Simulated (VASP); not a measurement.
# Pb (Fm-3m) in VASP: further runs

The runs below take Pb through single point, with PBEsol.

Program: VASP 6.6.1. These are calculated values, not measurements. Logs are shortened: lines on timing, memory, paths and dates and some standing lists are left out, and cuts for length are marked.

### Step 1. The cell of the first run

It takes space group Fm-3m (No. 225, cubic). The conventional cell has a = 4.943 Å, b = 4.943 Å, c = 4.943 Å, α = 90.00°, β = 90.00°, γ = 90.00°. Pb (site symmetry m-3m) has 12 Pb at 3.50 Å within 4.6 Å.

### Step 2. Single point, PBEsol (30.20 Å³/atom)

INCAR

```
SYSTEM = Pb
ALGO = Normal
EDIFF = 1E-6
ENCUT = 500
GGA = PS
GGA_COMPAT = .False.
ISIF = 2
ISMEAR = 0
LASPH = .True.
LCHARG = .False.
LREAL = .False.
LWAVE = .False.
NBANDS = 13
NELM = 120
PREC = Accurate
SIGMA = 0.05
```

KPOINTS

```
k-points
0
Gamma
  16 16 16
  0 0 0
```

POSCAR

```
Pb
1.0
    0.0000000000      2.4717155635      2.4717155635
    2.4717155635      0.0000000000      2.4717155635
    2.4717155635      2.4717155635      0.0000000000
Pb
1
Direct
    0.0000000000      0.0000000000      0.0000000000
```

Potentials or basis: VASP PAW PBE potentials, release 64 (Pb_d).

Started as:

```console
$ cat potpaw_PBE.64/Pb_d/POTCAR > POTCAR
$ mpirun -np 1 vasp_std > vasp.out
```

OUTCAR:

```text
SYSTEM = Pb
   EDIFF = 1E-6
   ENCUT = 500
   GGA = PS
   ISIF = 2
   ISMEAR = 0
   LASPH = .True.
   LREAL = .False.
   NELM = 120
   PREC = Accurate

 ion  position               nearest neighbor table
   1  0.000  0.000  0.000-

  LATTYP: Found a face centered cubic cell.
 ALAT       =     4.9434311270

  Lattice vectors:

 A1 = (   0.0000000000,   2.4717155635,   2.4717155635)
 A2 = (   2.4717155635,   0.0000000000,   2.4717155635)
 A3 = (   2.4717155635,   2.4717155635,   0.0000000000)

Analysis of symmetry for initial positions (statically):
=====================================================================
 Subroutine PRICEL returns:
 Original cell was already a primitive cell.

 Routine SETGRP: Setting up the symmetry group for a
 face centered cubic supercell.

 Subroutine GETGRP returns: Found 48 space group operations
 (whereof 48 operations were pure point group operations)
 out of a pool of 48 trial point group operations.

The static configuration has the point symmetry O_h .

Analysis of symmetry for dynamics (positions and initial velocities):
=====================================================================
 Subroutine PRICEL returns:
 Original cell was already a primitive cell.

 Routine SETGRP: Setting up the symmetry group for a
 face centered cubic supercell.

 Subroutine GETGRP returns: Found 48 space group operations
 (whereof 48 operations were pure point group operations)
 out of a pool of 48 trial point group operations.

The dynamic configuration has the point symmetry O_h .

 Subroutine INISYM returns: Found 48 space group operations
 (whereof 48 operations are pure point group operations),
 and found     1 'primitive' translations

----------------------------------------------------------------------------------------

                                     Primitive cell

  volume of cell :      30.2013

  direct lattice vectors                    reciprocal lattice vectors
     0.000000000  2.471715564  2.471715564    -0.202288648  0.202288648  0.202288648
     2.471715564  0.000000000  2.471715564     0.202288648 -0.202288648  0.202288648
     2.471715564  2.471715564  0.000000000     0.202288648  0.202288648 -0.202288648

  length of vectors
     3.495533672  3.495533672  3.495533672     0.350374216  0.350374216  0.350374216

  position of ions in fractional coordinates (direct lattice)
     0.000000000  0.000000000  0.000000000

  ion indices of the primitive-cell ions
   primitive index   ion index
                 1           1

----------------------------------------------------------------------------------------

 KPOINTS: k-points

Automatic generation of k-mesh.
 Grid dimensions read from file:
 generate k-points for:   16   16   16

 Generating k-lattice:

  Cartesian coordinates                     Fractional coordinates (reciprocal lattice)
    -0.012643041  0.012643041  0.012643041     0.062500000  0.000000000  0.000000000
     0.012643041 -0.012643041  0.012643041     0.000000000  0.062500000  0.000000000
     0.012643041  0.012643041 -0.012643041     0.000000000  0.000000000  0.062500000

  Length of vectors
     0.021898389  0.021898389  0.021898389

  Shift w.r.t. Gamma in fractional coordinates (k-lattice)
     0.000000000  0.000000000  0.000000000

 Subroutine IBZKPT returns following result:
 ===========================================

 Found    145 irreducible k-points:

 Following reciprocal coordinates:
            Coordinates               Weight
  0.000000  0.000000  0.000000      1.000000
  0.062500  0.000000  0.000000      8.000000
  0.125000  0.000000  0.000000      8.000000
  0.187500  0.000000  0.000000      8.000000
  0.250000  0.000000  0.000000      8.000000
  0.312500  0.000000  0.000000      8.000000
[... 16 lines left out ...]
 -0.125000  0.062500  0.000000     24.000000
 -0.062500  0.062500  0.000000     12.000000
 [... further k-points ...]
   k-points           NKPTS =    145   k-points in BZ     NKDIM =    145   number of bands    NBANDS=     13
   number of dos      NEDOS =    301   number of ions     NIONS =      1
   total plane-waves  NPLWV =  21952
   dimension x,y,z NGX =    28 NGY =   28 NGZ =   28
   dimension x,y,z NGXF=    56 NGYF=   56 NGZF=   56
   ions per type =               1
   NGX,Y,Z   is equivalent  to a cutoff of  13.32, 13.32, 13.32 a.u.
   NGXF,Y,Z  is equivalent  to a cutoff of  26.63, 26.63, 26.63 a.u.
 SYSTEM =  Pb
   PREC   = accura    normal or accurate (medium, high low for compatibility)
   ISTART =      0    job   : 0-new  1-cont  2-samecut
   ICHARG =      2    charge: 1-file 2-atom 10-const
   ISPIN  =      1    spin polarized calculation?
   LNONCOLLINEAR =      F non collinear calculations
   LSORBIT =      F    spin-orbit coupling
   LASPH  =      T    aspherical Exc in radial PAW
   ENCUT  =  500.0 eV  36.75 Ry    6.06 a.u.   6.37  6.37  6.37*2*pi/ulx,y,z
   NELM   =    120;   NELMIN=  2; NELMDL= -5     # of ELM steps
   EDIFF  = 0.1E-05   stopping-criterion for ELM
   LREAL  =      F    real-space projection
[... 7 lines left out ...]
   TEBEG  =    0.0;   TEEND  =   0.0 temperature during run
   PSTRESS=    0.0 pullay stress
   NELECT =      14.0000    total number of electrons
   NUPDOWN=      -1.0000    fix difference up-down
   EMIN   =  10.00;   EMAX   =-10.00  energy-range for DOS
   EFERMI =   0.00;   METHOD = LEGACY
   ISMEAR =     0;   SIGMA  =   0.05  broadening in eV -4-tet -1-fermi 0-gaus
   EFERMI_NEDOS =   21; number of points for ismear=-14 and -15
   IALGO  =     38    algorithm
   IMIX   =      4    mixing-type and parameters
     AMIX     =   0.40;   BMIX     =  1.00
     AMIX_MAG =   1.60;   BMIX_MAG =  1.00
  volume/ion in A,a.u.               =      30.20       203.81
  Fermi-wavevector in a.u.,A,eV,Ry     =   1.266997  2.394278 21.841189  1.605282
  Thomas-Fermi vector in A             =   2.400169
   LORBIT       =      0    0 simple, 1 ext, 2 COOP (PROOUT), +10 PAW based schemes
   GGA     = PS    functional components
   LHFCALC =     F    Hartree Fock is set to
   AEXX    =    0.0000 exact exchange contribution
   IVDW    =     0    specifies the selected vdW correction
   LEPSILON=     F    determine dielectric tensor
   LRPA    =     F    only Hartree local field effects (RPA)
 non-spin polarized calculation
 Gauss-broadening in eV      SIGMA  =   0.05
  energy-cutoff  :      500.00
  volume of cell :       30.20
 maximum number of plane-waves:       785
 NGX is ok and might be reduce to    28

 number of electron      13.9999999 magnetization

 Free energy of the ion-electron system (eV)
  ---------------------------------------------------
  ext. energy  EPLUGINS =         0.00000000
  ---------------------------------------------------
  free energy    TOTEN  =        -4.00145437 eV

  energy without entropy =       -4.00087028  energy(sigma->0) =       -4.00116233

 E-fermi :   7.2125     XC(G=0): -10.3610

 val. band max:        7.1865752382   @ k =  -0.4375   0.3750   0.1875
 cond. band min:       7.2452682120   @ k =  -0.3125   0.3125   0.1250
 fundamental gap:      0.0586929738
 Fermi energy:         7.2124562001

 k-point     1 :       0.0000    0.0000    0.0000
  band No.  band energies     occupation
      1      -9.8474      2.00000
      2      -9.8474      2.00000
      3      -9.8474      2.00000
      4      -9.7038      2.00000
      5      -9.7038      2.00000
      6      -4.6509      2.00000
      7      14.5878      0.00000
      8      14.5878      0.00000
      9      14.5878      0.00000
     10      16.9115      0.00000
     11      18.5119      0.00000
     12      19.6530      0.00000
     13      19.6530      0.00000

 k-point     2 :       0.0625    0.0000    0.0000
  band No.  band energies     occupation
      1      -9.8476      2.00000
      2      -9.8415      2.00000
      3      -9.8415      2.00000
      4      -9.7042      2.00000
      5      -9.7042      2.00000
      6      -4.5754      2.00000
      7      13.6265      0.00000
      8      14.4914      0.00000
      9      14.4914      0.00000
     10      16.7220      0.00000
     11      18.9499      0.00000
     12      19.8240      0.00000
     13      19.8240      0.00000

 k-point     3 :       0.1250    0.0000    0.0000
  band No.  band energies     occupation
      1      -9.8485      2.00000
      2      -9.8271      2.00000
      3      -9.8271      2.00000
      4      -9.7033      2.00000
      5      -9.7033      2.00000
      6      -4.3484      2.00000
      7      11.7718      0.00000
      8      14.2379      0.00000
      9      14.2379      0.00000
     10      16.4702      0.00000
     11      19.6479      0.00000
     12      20.2716      0.00000
     13      20.2716      0.00000
[... 305 lines left out ...]
 k-point    23 :      -0.1250    0.0625    0.0000
  band No.  band energies     occupation
      1      -9.8520      2.00000
      2      -9.8184      2.00000
      3      -9.8134      2.00000
      4      -9.7150      2.00000
      5      -9.6887      2.00000
      6      -4.1720      2.00000
      7      11.0761      0.00000
      8      12.9666      0.00000
      9      14.6030      0.00000
     10      16.7450      0.00000
     11      19.2988      0.00000
     12      19.7234      0.00000
     13      19.8959      0.00000

 k-point    24 :      -0.0625    0.0625    0.0000
  band No.  band energies     occupation
      1      -9.8503      2.00000
      2      -9.8344      2.00000
      3      -9.8281      2.00000
      4      -9.7108      2.00000
      5      -9.6985      2.00000
      6      -4.4494      2.00000
      7      12.7761      0.00000
      8      13.6182      0.00000
      9      14.6697      0.00000
     10      16.7066      0.00000
     11      19.1076      0.00000
     12      19.7379      0.00000
     13      20.4796      0.00000

 [... further k-points ...]
[... 5 lines left out ...]
  --------------------------------------------------------------------------------------
  -------------------------------------------------------------------------------------
  Total       -0.0896477     -0.0896477     -0.0896477     -0.0000000      0.0000000     -0.0000000
  in kB       -4.7558095     -4.7558095     -4.7558095     -0.0000000      0.0000000     -0.0000000
  external PRESSURE =      -4.7558095 kB  Pullay stress =       0.0000000 kB

 VOLUME and BASIS-vectors are now :
 -----------------------------------------------------------------------------
  energy-cutoff  :      500.00
  volume of cell :       30.20
      direct lattice vectors                 reciprocal lattice vectors
     0.000000000  2.471715564  2.471715564    -0.202288648  0.202288648  0.202288648
     2.471715564  0.000000000  2.471715564     0.202288648 -0.202288648  0.202288648
     2.471715564  2.471715564  0.000000000     0.202288648  0.202288648 -0.202288648

 POSITION                                       TOTAL-FORCE (eV/Angst)
 -----------------------------------------------------------------------------------
      0.00000      0.00000      0.00000        -0.000000     -0.000000     -0.000000
 -----------------------------------------------------------------------------------
    total drift:                               -0.000000     -0.000000     -0.000000

  FREE ENERGIE OF THE ION-ELECTRON SYSTEM (eV)
  ---------------------------------------------------
  free  energy   TOTEN  =        -4.0014543685 eV

  energy  without entropy=       -4.0008702838  energy(sigma->0) =       -4.00116233
```

It took 46 s on 1 thread of Intel Xeon 8481C, shared host; peak memory 0.19 GiB.

What came out:

* Free energy: -4.0015 eV
* Pressure: -0.5 GPa
* Band gap on the k mesh: zero (bands 7 and 8 overlap by 9.15 eV)

Levels at points of the mesh, in eV from the Fermi level:
```csv
k point,band 5,band 6,band 7,band 8,band 9,band 10
"(0.00, 0.00, 0.00)",-16.92,-11.86,7.38,7.38,7.38,9.70
"(0.50, 0.00, 0.00)",-16.78,-8.21,-4.31,5.53,5.53,9.16
"(0.50, 0.50, 0.00)",-16.74,-6.79,-3.37,1.97,1.97,5.31
```

Caveat: the PAW data sets were made with another functional, which shifts forces and pressure a little; spin-orbit coupling is left out, which moves the levels of the heavy elements.

### Step 3. Single point, PBEsol

This run uses another cell than the first one, of 30.32 Å³/atom.

INCAR

```
SYSTEM = Pb
  PREC = Accurate
  ENCUT = 500
  EDIFF = 1E-6
  ISMEAR = 0
  SIGMA = 0.05
  LREAL = .FALSE.
  LASPH = .TRUE.
  NELM = 120
  ALGO = Normal
  ISIF = 2
  LWAVE = .FALSE.
  LCHARG = .FALSE.
  GGA = PS
  NBANDS = 13
  GGA_COMPAT = .FALSE.
```

KPOINTS

```
Automatic mesh
0
G
  16 16 16
  0 0 0
```

POSCAR

```
Pb
1.0
    0.0000000000      2.4750200000      2.4750200000
    2.4750200000      0.0000000000      2.4750200000
    2.4750200000      2.4750200000      0.0000000000
Pb
1
Direct
    0.0000000000      0.0000000000      0.0000000000
```

Potentials or basis: VASP PAW PBE potentials, release 64 (Pb_d).

Started as:

```console
$ cat potpaw_PBE.64/Pb_d/POTCAR > POTCAR
$ mpirun -np 1 vasp_std > vasp.out
```

Wall time 26 s (1 thread of Intel Xeon 8481C, shared host); peak memory 0.19 GiB.

Results (log left out):

| Quantity | Value |
| --- | --- |
| Free energy | -4.0011 eV |
| Pressure | -0.7 GPa |
| Band gap on the k mesh | zero (bands 7 and 8 overlap by 9.11 eV) |

Levels at points of the mesh, in eV from the Fermi level:
| k point | band 5 | band 6 | band 7 | band 8 | band 9 | band 10 |
| --- | --- | --- | --- | --- | --- | --- |
| (0.00, 0.00, 0.00) | -16.92 | -11.84 | 7.34 | 7.34 | 7.34 | 9.70 |
| (0.50, 0.00, 0.00) | -16.78 | -8.21 | -4.29 | 5.50 | 5.50 | 9.16 |
| (0.50, 0.50, 0.00) | -16.75 | -6.79 | -3.35 | 1.97 | 1.97 | 5.29 |

Caveat: the PAW data sets were made with another functional, which shifts forces and pressure a little; spin-orbit coupling is left out, which moves the levels of the heavy elements.

The gap in the log of VASP goes by the Fermi energy; the results here count the filled bands.